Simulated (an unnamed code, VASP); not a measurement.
One calculation of Mg3TiB4, two programs

```
CELL_PARAMETERS angstrom
-2.90696 2.90696 2.90696
2.90696 -2.90696 2.90696
2.90696 2.90696 -2.90696
ATOMIC_POSITIONS crystal
Mg 0.00000 0.50000 0.50000
Mg 0.50000 0.00000 0.50000
Mg 0.50000 0.50000 0.00000
Ti 0.00000 0.00000 0.00000
B 0.50000 0.00000 0.00000
B 0.00000 0.50000 0.00000
B 0.00000 0.00000 0.50000
B 0.50000 0.50000 0.50000
```

Alike in both runs: task relaxation of cell and atoms; functional PBE; k mesh 4 × 4 × 4; occupations gaussian, width 0.1 eV; no spin polarisation.

|  | VASP | unnamed code |
| --- | --- | --- |
| version | VASP 6.6.1 | unnamed code |
| potentials or method | VASP PAW PBE potentials, release 64 (Mg, Ti_sv, B) | scalar-relativistic, plane waves, PAW |
| plane-wave cutoff (eV) | 600 | 420 |
| valence electrons in the cell | 30 | 54 |

|  | VASP | unnamed code | unnamed code less VASP |
| --- | --- | --- | --- |
| gap on the k mesh at the Fermi level, each at its own relaxed structure (eV) | none | none | - |
| relaxed volume (Å³/atom) | 11.59 | 11.59 | +0.003 |
| relaxed length of the cell vector where the two differ most in proportion (Å) | 4.939 | 4.939 | +0.0004 |

A gap of «none» marks a metal or a gap that the smearing closes. VASP's potentials hold 30 valence electrons a cell and the unnamed code's 54, so a difference there can come from the potentials and not from the codes.

The k mesh is coarse, so the values compare programs but aren't converged.

How long it took:

|  | VASP | unnamed code |
| --- | --- | --- |
| wall time | not given | 5.3 s |
| run on | 1 core | 1 thread |
| processor | Intel Xeon 8259CL | Arm Neoverse V2 |
| launch command | `mpirun -np 1 vasp_std > vasp.out` | `dft run input.yaml --threads 1 --pin off --max-ram 2048MiB --backend cpu --events-out ev --progress --plain --runs-dir out` |

Each run was timed once on a host shared with other jobs, which can slow it. The unnamed code's time covers its whole relaxation, of 3 steps. The unnamed code was a development build.
